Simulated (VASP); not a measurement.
# Mn2SbN3 (Cm) in VASP: single point with PBE

Aim: the single point of Mn2SbN3 with PBE.

Everything below comes from runs of VASP 6.6.1. Logs are shortened: lines on timing, memory, paths and dates and some standing lists are left out, and cuts for length are marked.

## (1) The cell of the first run

Symmetry: Cm, No. 8, monoclinic system. The conventional cell has a = 6.844 Å, b = 5.807 Å, c = 4.450 Å, α = 90.00°, β = 102.79°, γ = 90.00°. Within 2.3 Å of Mn (site symmetry m) lie 3 N at 1.69 to 1.74 Å. Within 2.3 Å of Mn (site symmetry m) lie 3 N at 1.70 to 1.73 Å. Sb (site symmetry m) has 4 N at 2.31 to 2.96 Å and 3 Mn at 2.61 to 2.83 Å within 3.0 Å. N (site symmetry 1) has 2 Mn at 1.73 to 1.74 Å within 2.3 Å. Within 2.3 Å of N (site symmetry m) lie 2 Mn at 1.69 to 1.70 Å.

## (2) Single point, PBE

The input, INCAR:

```
SYSTEM = Mn2SbN3
  PREC = Accurate
  ENCUT = 520
  EDIFF = 1E-7
  ISMEAR = 0
  SIGMA = 0.1
  LREAL = .False.
  LASPH = .True.
  NELM = 100
  ALGO = Normal
  ISIF = 2
  LWAVE = .False.
  LCHARG = .True.
  GGA = PE
  LELF = .True.
  LVHAR = .True.
  NBANDS = 32
```

The input, KPOINTS:

```
regular mesh
0
Gamma
  8 8 8
  0 0 0
```

The input, POSCAR:

```
Mn2SbN3
1.0
    3.4217833513     -2.9033321863      0.0036349374
    3.4217833513      2.9033321863      0.0036349374
   -0.9894057750      0.0000000000      4.3385158924
Mn Sb N
2 1 3
Direct
    0.2168056184      0.2168056184      0.7925277018
    0.7921132302      0.7921132302      0.2270593120
    0.4504006976      0.4504006976      0.4018828312
    0.5110843364      0.0292051589      0.0296413481
    0.0292051589      0.5110843364      0.0296413481
    0.0009715865      0.0009715865      0.5187524583
```

Potentials or basis: VASP PAW PBE potentials, release 64 (Mn_pv, Sb, N).

Started as:

```bash
$ cat potpaw_PBE.64/Mn_pv/POTCAR potpaw_PBE.64/Sb/POTCAR potpaw_PBE.64/N/POTCAR > POTCAR
$ mpirun -np 1 vasp_std > vasp.out
```

OUTCAR:

```text
SYSTEM = Mn2SbN3
   PREC = Accurate
   ENCUT = 520
   EDIFF = 1E-7
   ISMEAR = 0
   LREAL = .False.
   LASPH = .True.
   NELM = 100
   ISIF = 2
   GGA = PE

 ion  position               nearest neighbor table
   1  0.217  0.217  0.793-   6 1.69   5 1.74   4 1.74   3 2.61   3 2.83
   2  0.792  0.792  0.227-   6 1.70   5 1.73   4 1.73   3 2.62   3 3.14   3 3.14
   3  0.450  0.450  0.402-   4 2.31   5 2.31   1 2.61   2 2.62   1 2.83   2 3.14   2 3.14
   4  0.511  0.029  0.030-   2 1.73   1 1.74   3 2.31
   5  0.029  0.511  0.030-   2 1.73   1 1.74   3 2.31
   6  0.001  0.001  0.519-   1 1.69   2 1.70

  LATTYP: Found a base centered monoclinic cell.
 ALAT       =     6.8435705640
 B/A-ratio  =     0.8484846205
 C/A-ratio  =     0.6502313040
 COS(beta)  =    -0.2213073551

  Lattice vectors:

 A1 = (   3.4217833513,  -2.9033321863,   0.0036349374)
 A2 = (   3.4217833513,   2.9033321863,   0.0036349374)
 A3 = (  -0.9894057750,   0.0000000000,   4.3385158924)

Analysis of symmetry for initial positions (statically):
=====================================================================
 Subroutine PRICEL returns:
 Original cell was already a primitive cell.

 Routine SETGRP: Setting up the symmetry group for a
 base centered monoclinic supercell.

 Subroutine GETGRP returns: Found  2 space group operations
 (whereof  2 operations were pure point group operations)
 out of a pool of  4 trial point group operations.

The static configuration has the point symmetry C_1h.

Analysis of symmetry for dynamics (positions and initial velocities):
=====================================================================
 Subroutine PRICEL returns:
 Original cell was already a primitive cell.

 Routine SETGRP: Setting up the symmetry group for a
 base centered monoclinic supercell.

 Subroutine GETGRP returns: Found  2 space group operations
 (whereof  2 operations were pure point group operations)
 out of a pool of  4 trial point group operations.

The dynamic configuration has the point symmetry C_1h.

 Subroutine INISYM returns: Found  2 space group operations
 (whereof  2 operations are pure point group operations),
 and found     1 'primitive' translations

----------------------------------------------------------------------------------------

                                     Primitive cell

  volume of cell :      86.2235

  direct lattice vectors                    reciprocal lattice vectors
     3.421783351 -2.903332186  0.003634937     0.146087244 -0.172215912  0.033315439
     3.421783351  2.903332186  0.003634937     0.146087244  0.172215912  0.033315439
    -0.989405775  0.000000000  4.338515892    -0.000244792  0.000000000  0.230437741

  length of vectors
     4.487532986  4.487532986  4.449903812     0.228275539  0.228275539  0.230437871

  position of ions in fractional coordinates (direct lattice)
     0.216805618  0.216805618  0.792527702
     0.792113230  0.792113230  0.227059312
     0.450400698  0.450400698  0.401882831
     0.511084336  0.029205159  0.029641348
     0.029205159  0.511084336  0.029641348
     0.000971587  0.000971587  0.518752458

  ion indices of the primitive-cell ions
   primitive index   ion index
                 1           1
                 2           2
                 3           3
                 4           4
                 5           5
                 6           6

----------------------------------------------------------------------------------------

 KPOINTS: regular mesh

Automatic generation of k-mesh.
 Grid dimensions read from file:
 generate k-points for:    8    8    8

 Generating k-lattice:

  Cartesian coordinates                     Fractional coordinates (reciprocal lattice)
     0.018260906 -0.021526989  0.004164430     0.125000000  0.000000000  0.000000000
     0.018260906  0.021526989  0.004164430     0.000000000  0.125000000  0.000000000
    -0.000030599  0.000000000  0.028804718     0.000000000  0.000000000  0.125000000

  Length of vectors
     0.028534442  0.028534442  0.028804734

  Shift w.r.t. Gamma in fractional coordinates (k-lattice)
     0.000000000  0.000000000  0.000000000

 Subroutine IBZKPT returns following result:
 ===========================================

 Found    150 irreducible k-points:

 Following reciprocal coordinates:
            Coordinates               Weight
  0.000000  0.000000  0.000000      1.000000
  0.125000 -0.000000  0.000000      4.000000
  0.250000 -0.000000  0.000000      4.000000
  0.375000 -0.000000  0.000000      4.000000
  0.500000 -0.000000  0.000000      2.000000
  0.125000  0.125000  0.000000      2.000000
[... 16 lines left out ...]
  0.125000 -0.000000  0.125000      4.000000
  0.250000 -0.000000  0.125000      4.000000
 [... further k-points ...]
   k-points           NKPTS =    150   k-points in BZ     NKDIM =    150   number of bands    NBANDS=     32
   number of dos      NEDOS =    301   number of ions     NIONS =      6
   total plane-waves  NPLWV =  46656
   dimension x,y,z NGX =    36 NGY =   36 NGZ =   36
   dimension x,y,z NGXF=    72 NGYF=   72 NGZF=   72
   ions per type =               2   1   3
   NGX,Y,Z   is equivalent  to a cutoff of  13.34, 13.34, 13.45 a.u.
   NGXF,Y,Z  is equivalent  to a cutoff of  26.67, 26.67, 26.90 a.u.
 SYSTEM =  Mn2SbN3
   PREC   = accura    normal or accurate (medium, high low for compatibility)
   ISTART =      0    job   : 0-new  1-cont  2-samecut
   ICHARG =      2    charge: 1-file 2-atom 10-const
   ISPIN  =      1    spin polarized calculation?
   LNONCOLLINEAR =      F non collinear calculations
   LSORBIT =      F    spin-orbit coupling
   LASPH  =      T    aspherical Exc in radial PAW
   ENCUT  =  520.0 eV  38.22 Ry    6.18 a.u.   8.34  8.34  8.27*2*pi/ulx,y,z
   NELM   =    100;   NELMIN=  2; NELMDL= -5     # of ELM steps
   EDIFF  = 0.1E-06   stopping-criterion for ELM
   LREAL  =      F    real-space projection
   EDIFFG = 0.1E-05   stopping-criterion for IOM
   NSW    =      0    number of steps for IOM
   IBRION =     -1    ionic relax: 0-MD 1-quasi-New 2-CG
   NFREE  =      0    steps in history (QN), initial steepest desc. (CG)
   ISIF   =      2    stress and relaxation
   ISYM   =      2    0-nonsym 1-usesym 2-fastsym
   POTIM  = 0.5000    time-step for ionic-motion
   TEBEG  =    0.0;   TEEND  =   0.0 temperature during run
   PSTRESS=    0.0 pullay stress
   NELECT =      46.0000    total number of electrons
   NUPDOWN=      -1.0000    fix difference up-down
   EMIN   =  10.00;   EMAX   =-10.00  energy-range for DOS
   EFERMI =   0.00;   METHOD = LEGACY
   ISMEAR =     0;   SIGMA  =   0.10  broadening in eV -4-tet -1-fermi 0-gaus
   EFERMI_NEDOS =   21; number of points for ismear=-14 and -15
   IALGO  =     38    algorithm
   IMIX   =      4    mixing-type and parameters
     AMIX     =   0.40;   BMIX     =  1.00
     AMIX_MAG =   1.60;   BMIX_MAG =  1.00
  volume/ion in A,a.u.               =      14.37        96.98
  Fermi-wavevector in a.u.,A,eV,Ry     =   1.327758  2.509099 23.986270  1.762941
  Thomas-Fermi vector in A             =   2.457046
   LORBIT       =      0    0 simple, 1 ext, 2 COOP (PROOUT), +10 PAW based schemes
   GGA     = PE    functional components
   LHFCALC =     F    Hartree Fock is set to
   AEXX    =    0.0000 exact exchange contribution
   IVDW    =     0    specifies the selected vdW correction
   LEPSILON=     F    determine dielectric tensor
   LRPA    =     F    only Hartree local field effects (RPA)
 non-spin polarized calculation
 Gauss-broadening in eV      SIGMA  =   0.10
  energy-cutoff  :      520.00
  volume of cell :       86.22
 maximum number of plane-waves:      2350
 NGX is ok and might be reduce to    36
   NGX = 17   NGY = 17   NGZ = 17

 number of electron      45.9999996 magnetization

 Free energy of the ion-electron system (eV)
  ---------------------------------------------------
  ext. energy  EPLUGINS =         0.00000000
  ---------------------------------------------------
  free energy    TOTEN  =       -45.81116452 eV

  energy without entropy =      -45.78787148  energy(sigma->0) =      -45.79951800

 E-fermi :   5.8747     XC(G=0): -10.6004

 val. band max:        5.8696255289   @ k =  -0.2500  -0.2500   0.3750
 cond. band min:       5.8752934804   @ k =  -0.1250   0.0000   0.2500
 fundamental gap:      0.0056679515
 Fermi energy:         5.8747311942

 k-point     1 :       0.0000    0.0000    0.0000
  band No.  band energies     occupation
      1     -42.9902      2.00000
      2     -42.9468      2.00000
      3     -42.8977      2.00000
      4     -42.8710      2.00000
      5     -42.2116      2.00000
      6     -42.2038      2.00000
[... 24 lines left out ...]
     31      10.6812      0.00000
     32      10.9192      0.00000

 k-point     2 :       0.1250   -0.0000    0.0000
  band No.  band energies     occupation
      1     -42.9902      2.00000
      2     -42.9467      2.00000
      3     -42.8978      2.00000
      4     -42.8710      2.00000
      5     -42.2116      2.00000
      6     -42.2038      2.00000
[... 24 lines left out ...]
     31      10.3726      0.00000
     32      10.8694      0.00000

 k-point     3 :       0.2500   -0.0000    0.0000
  band No.  band energies     occupation
      1     -42.9902      2.00000
      2     -42.9465      2.00000
      3     -42.8980      2.00000
      4     -42.8710      2.00000
      5     -42.2117      2.00000
      6     -42.2039      2.00000
[... 24 lines left out ...]
     31       9.7916      0.00000
     32      10.5707      0.00000

 k-point     4 :       0.3750   -0.0000    0.0000
  band No.  band energies     occupation
      1     -42.9902      2.00000
      2     -42.9464      2.00000
      3     -42.8983      2.00000
      4     -42.8710      2.00000
      5     -42.2118      2.00000
      6     -42.2039      2.00000
[... 654 lines left out ...]
     31      10.4983      0.00000
     32      10.6868      0.00000

 k-point    23 :       0.1250   -0.0000    0.1250
  band No.  band energies     occupation
      1     -42.9901      2.00000
      2     -42.9467      2.00000
      3     -42.8979      2.00000
      4     -42.8709      2.00000
      5     -42.2117      2.00000
      6     -42.2039      2.00000
[... 24 lines left out ...]
     31      10.0812      0.00000
     32      10.5975      0.00000

 k-point    24 :       0.2500   -0.0000    0.1250
  band No.  band energies     occupation
      1     -42.9902      2.00000
      2     -42.9465      2.00000
      3     -42.8981      2.00000
      4     -42.8709      2.00000
      5     -42.2117      2.00000
      6     -42.2039      2.00000
[... 24 lines left out ...]
     31       9.4911      0.00000
     32      10.3359      0.00000

 [... further k-points ...]

------------------------ aborting loop because EDIFF is reached ----------------------------------------

  FORCE on cell =-STRESS in cart. coord.  units (eV):
  Direction    XX          YY          ZZ          XY          YZ          ZX
  --------------------------------------------------------------------------------------
  -------------------------------------------------------------------------------------
  Total       -0.0439003      0.0975951      0.0441590      0.0000000      0.0000000      0.1000309
  in kB       -0.8157405      1.8134811      0.8205488      0.0000000      0.0000000      1.8587414
  external PRESSURE =       0.6060965 kB  Pullay stress =       0.0000000 kB

 VOLUME and BASIS-vectors are now :
 -----------------------------------------------------------------------------
  energy-cutoff  :      520.00
  volume of cell :       86.22
      direct lattice vectors                 reciprocal lattice vectors
     3.421783351 -2.903332186  0.003634937     0.146087244 -0.172215912  0.033315439
     3.421783351  2.903332186  0.003634937     0.146087244  0.172215912  0.033315439
    -0.989405775  0.000000000  4.338515892    -0.000244792  0.000000000  0.230437741

 POSITION                                       TOTAL-FORCE (eV/Angst)
 -----------------------------------------------------------------------------------
      0.69959      0.00000      3.43997         0.041064      0.000000     -0.027510
      5.19623      0.00000      0.99086        -0.055928      0.000000      0.007643
      2.68472      0.00000      1.74685        -0.016603      0.000000     -0.031597
      1.81943     -1.39906      0.13056         0.010621      0.010048      0.022224
      1.81943      1.39906      0.13056         0.010621     -0.010048      0.022224
     -0.50661      0.00000      2.25062         0.010224      0.000000      0.007016
 -----------------------------------------------------------------------------------
    total drift:                               -0.000473     -0.000000      0.002013

  FREE ENERGIE OF THE ION-ELECTRON SYSTEM (eV)
  ---------------------------------------------------
  free  energy   TOTEN  =       -45.8111645228 eV

  energy  without entropy=      -45.7878714811  energy(sigma->0) =      -45.79951800
```

It took 5.2 min on 1 thread of AMD EPYC 9R45 (Zen 5), shared host; peak memory 0.45 GiB.

What came out:

```yaml
Free_energy: -45.8112 eV
Pressure: 0.1 GPa
Largest_force: 0.056 eV/Å
Band_gap_on_the_k_mesh: zero (band 23 reaches 6.05 eV, above the bottom of band 24 at 5.27 eV)
```

Forces on the atoms (eV/Å):
```
Mn   0.041  0.000 -0.028
Mn  -0.056  0.000  0.008
Sb  -0.017  0.000 -0.032
N    0.011  0.010  0.022
N    0.011 -0.010  0.022
N    0.010  0.000  0.007
```

Stress tensor (GPa, compression positive):
```
-0.08  0.00  0.19
 0.00  0.18  0.00
 0.19  0.00  0.08
```

Levels at points of the mesh, in eV from the Fermi level:
```tsv
k point	band 21	band 22	band 23	band 24	band 25	band 26
(0.00, 0.00, 0.00)	-1.15	-1.00	-0.70	-0.60	-0.53	1.69
(0.50, 0.00, 0.00)	-0.56	-0.39	-0.17	0.18	0.82	1.00
(0.50, 0.50, 0.00)	-1.26	-0.46	-0.01	0.82	1.27	1.64
(0.00, 0.00, 0.50)	-0.67	-0.48	-0.29	0.54	1.02	1.34
(0.50, 0.00, 0.50)	-1.23	-0.50	-0.11	0.81	0.96	1.31
(0.50, 0.50, 0.50)	-1.01	-0.96	-0.23	-0.11	0.01	1.48
```

Caveat: spin-orbit coupling is left out, which moves the levels of the heavy elements; the run has no spin polarisation.
